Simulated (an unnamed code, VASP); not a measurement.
# One calculation of Sb, two programs

File POSCAR:

```
Sb
1.0
    2.1691505937      1.2523596792      3.8780508752
   -2.1691505937      1.2523596792      3.8780508752
    0.0000000000     -2.5047193583      3.8780508752
Sb
2
Direct
    0.2313366640      0.2313366640      0.2313366640
    0.7686633360      0.7686633360      0.7686633360
```

File INCAR.step1:

```
SYSTEM = Sb
PREC     = Accurate       ! precision mode
ENCUT    = 520            ! plane-wave cutoff, eV
ISMEAR   = 0              ! smearing method
SIGMA    = 0.05           ! smearing width, eV
LREAL    = .FALSE.        ! projectors in reciprocal space
LASPH    = .TRUE.         ! aspherical terms in the spheres
NELM     = 80             ! most SCF steps
NBANDS   = 12             ! bands
GGA      = PE             ! functional
ALGO     = Normal         ! electronic algorithm
EDIFF    = 1E-4           ! SCF threshold, eV
LWAVE    = .TRUE.         ! write WAVECAR
LCHARG   = .FALSE.        ! write CHGCAR
```

The input INCAR.step2:

```
SYSTEM = Sb
PREC     = Accurate       ! precision mode
ENCUT    = 520            ! plane-wave cutoff, eV
EDIFF    = 1E-6           ! SCF threshold, eV
ISMEAR   = 0              ! smearing method
SIGMA    = 0.05           ! smearing width, eV
LREAL    = .FALSE.        ! projectors in reciprocal space
LASPH    = .TRUE.         ! aspherical terms in the spheres
NELM     = 80             ! most SCF steps
ALGO     = Normal         ! electronic algorithm
ISIF     = 2              ! what is computed and relaxed
LWAVE    = .FALSE.        ! write WAVECAR
LCHARG   = .FALSE.        ! write CHGCAR
METAGGA  = R2SCAN         ! meta-GGA
LMIXTAU  = .TRUE.       
NBANDS   = 12             ! bands
ISTART   = 1
```

File KPOINTS:

```
regular mesh
0
G
  12 12 12
  0 0 0
```

Input for the unnamed code:

```yaml
crystal:
  lattice:
    - [2.1691505937, 1.2523596792, 3.8780508752]
    - [-2.1691505937, 1.2523596792, 3.8780508752]
    - [0.0, -2.5047193583, 3.8780508752]
  atoms:
    - { symbol: Sb, position: [0.231336664, 0.231336664, 0.231336664] }
    - { symbol: Sb, position: [0.768663336, 0.768663336, 0.768663336] }
basis:
  ecutwfc: 600
  ecutrho_ratio: 5
kpoints:
  mp_grid: { grid: [12, 12, 12] }
  band_path:
    path:
      - [[0.0, 0.0, 0.0], [0.5, 0.5, 0.5], [0.76380851, 0.23619149, 0.5]]
      - [[0.5, -0.23619149, 0.23619149], [0.5, 0.0, 0.0], [0.0, 0.0, 0.0], [0.36809574, -0.36809574, 0.0]]
      - [[0.63190426, 0.0, 0.36809574], [0.5, 0.0, 0.5], [0.0, 0.0, 0.0]]
    npoints: 14
hamiltonian:
  xc: r2scan
scf:
  occupations: { method: gaussian, width: 0.05 }
  n_extra_bands: 9
output:
  forces: true
  stress: true
  eigenvalues: true
  populations: true
  dos: { projected: true, de: 0.02, nscf_kmesh: { grid: [18, 18, 18] } }
  bader: true
```

Alike in both runs: task single point; functional r2SCAN; k mesh 12 × 12 × 12; occupations gaussian, width 0.05 eV; no spin polarisation.

|  | VASP | unnamed code |
| --- | --- | --- |
| version | VASP 6.6.1 | unnamed code |
| potentials or method | VASP PAW PBE potentials, release 64 (Sb) | scalar-relativistic, plane waves, PAW |
| plane-wave cutoff (eV) | 520 | 600 |
| valence electrons in the cell | 10 | 30 |

|  | VASP | unnamed code | unnamed code less VASP |
| --- | --- | --- | --- |
| gap on the k mesh at the Fermi level (eV) | none | none | - |
| pressure (GPa) | 0.1 | 0.0 | -0.11 |
| traceless stress, the component that is largest in VASP (GPa) | -0.11 | -0.06 | +0.049 |
| rms of the force components (eV/Å) | 0.029 | 0.003 | -0.0263 |

VASP's potentials were made for PBE, not for r2SCAN. Atom by atom the forces differ by 0.032 eV/Å (rms over components). A gap of «none» marks a metal or a gap that the smearing closes. VASP's potentials hold 10 valence electrons a cell and the unnamed code's 30, so a difference there can come from the potentials and not from the codes.

Neither program's run includes spin-orbit coupling.
